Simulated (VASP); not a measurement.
Here is a VASP 6.6.1 calculation.

INCAR

```
PREC     = Accurate       # precision mode
ENCUT    = 400            # plane-wave cutoff, eV
EDIFF    = 1E-6           # SCF threshold, eV
ISMEAR   = 0              # smearing method
SIGMA    = 0.02           # smearing width, eV
LREAL    = False          # projectors in reciprocal space
LASPH    = True           # aspherical terms in the spheres
NELM     = 120            # most SCF steps
ALGO     = Normal         # electronic algorithm
ISIF     = 2              # what is computed and relaxed
LWAVE    = False          # write WAVECAR
LCHARG   = False          # write CHGCAR
LDIPOL   = True         
IDIPOL   = 3            
DIPOL    = 0.5 0.5 0.500
GGA      = PE             # functional
IVDW     = 12             # dispersion correction
NBANDS   = 16             # bands
GGA_COMPAT= False        
NELMDL   = -8
```

Contents of KPOINTS:

```
regular mesh
0
Gamma
  9 9 1
```

The input POSCAR:

```
GaP
1.0
    3.9860000000      0.0000000000      0.0000000000
   -1.9930000000      3.4519772595      0.0000000000
    0.0000000000      0.0000000000     28.0000000000
Ga P
1 1
Direct
    0.3333333333      0.6666666667      0.5025535714
    0.6666666667      0.3333333333      0.4974464286
```

Potentials or basis: VASP PAW PBE potentials, release 64 (Ga_d, P).

Run with:

```bash
$ cat potpaw_PBE.64/Ga_d/POTCAR potpaw_PBE.64/P/POTCAR > POTCAR
$ mpirun -np 1 vasp_std > vasp.out
```

(1) Estimate the dispersion energy per atom.

(2) What does it give for the largest force?

(3) What does it give for the band gap on the k mesh?

Results:

(1) -0.122 eV.

(2) 0.055 eV/Å.

(3) 0.82 eV (least direct gap 1.65 eV).

The PBE+D3(BJ) single point behind this (2 atoms in its input) took 3.4 min of wall time on one MPI rank of Intel Xeon 8481C. The host was shared with other jobs.
